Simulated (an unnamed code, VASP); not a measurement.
## One calculation of TaNb2N3, two programs

Contents of INCAR:

```
ALGO = Normal
EDIFF = 1E-7
ENCUT = 520
GGA = PE
ISIF = 2
ISMEAR = 0
LASPH = T
LCHARG = F
LREAL = F
LWAVE = F
NBANDS = 35
NELM = 80
PREC = Accurate
SIGMA = 0.1
```

File KPOINTS:

```
k-points
0
Gamma
  6 6 4
```

File POSCAR:

```
TaNb2N3
1.0
    3.8729887300      0.0000000000      0.0000000000
   -1.9364943600      3.3541066300      0.0000000000
    0.0000000000      0.0000000000      6.2395626500
Ta Nb N
1 2 3
Direct
    0.0000000000      0.0000000000      0.5000000000
    0.6666666700      0.3333333300      0.5000000000
    0.6666666700      0.3333333300      0.0000000000
    0.0000000000      0.0000000000      0.0000000000
    0.3333333300      0.6666666700      0.5000000000
    0.3333333300      0.6666666700      0.0000000000
```

Input for the unnamed code:

```yaml
crystal:
  lattice:
    - [3.87298873, 0.0, 0.0]
    - [-1.93649436, 3.35410663, 0.0]
    - [0.0, 0.0, 6.23956265]
  atoms:
    - { symbol: Ta, position: [0.0, 0.0, 0.5] }
    - { symbol: Nb, position: [0.66666667, 0.33333333, 0.5] }
    - { symbol: Nb, position: [0.66666667, 0.33333333, 0.0] }
    - { symbol: "N", position: [0.0, 0.0, 0.0] }
    - { symbol: "N", position: [0.33333333, 0.66666667, 0.5] }
    - { symbol: "N", position: [0.33333333, 0.66666667, 0.0] }
basis:
  ecutwfc: 420
kpoints:
  mp_grid: { grid: [6, 6, 4] }
hamiltonian:
  xc: pbe
scf:
  occupations: { method: gaussian, width: 0.1 }
  lower_state_search: "off"
output:
  forces: true
  stress: true
  eigenvalues: true
```

Alike in both runs: task single point; functional PBE; k mesh 6 × 6 × 4; occupations gaussian, width 0.1 eV; no spin polarisation.

```csv
,VASP,unnamed code
version,VASP 6.6.1,unnamed code
potentials or method,"VASP PAW PBE potentials, release 64 (Ta_pv, Nb_sv, N)","scalar-relativistic, plane waves, PAW"
plane-wave cutoff (eV),520,420
valence electrons in the cell,52,54
```

|  | VASP | unnamed code | unnamed code less VASP |
| --- | --- | --- | --- |
| gap on the k mesh at the Fermi level (eV) | none | none | - |
| pressure (GPa) | 16.7 | 16.3 | -0.43 |
| traceless stress, the component that is largest in VASP (GPa) | -24.81 | -24.21 | +0.602 |

A gap of «none» marks a metal or a gap that the smearing closes. VASP's potentials hold 52 valence electrons a cell and the unnamed code's 54, so a difference there can come from the potentials and not from the codes.

Neither program's run includes spin-orbit coupling.

Run times:

|  | unnamed code | VASP |
| --- | --- | --- |
| wall time | 13 s | not given |
| run on | 1 thread | 1 core |
| processor | AMD EPYC (Zen 3) | Intel Xeon 6975P-C (Granite Rapids) |
| launch command | `dft run input.yaml --threads 1 --pin off --max-ram 2560MiB --backend cpu --events-out ev --progress --plain --runs-dir out` | `mpirun -np 1 vasp_std > vasp.out` |

Each run was timed once on a host shared with other jobs, which can slow it. A run may also have computed things that aren't shown. The unnamed code was a development build. These times show the scale of the cost.
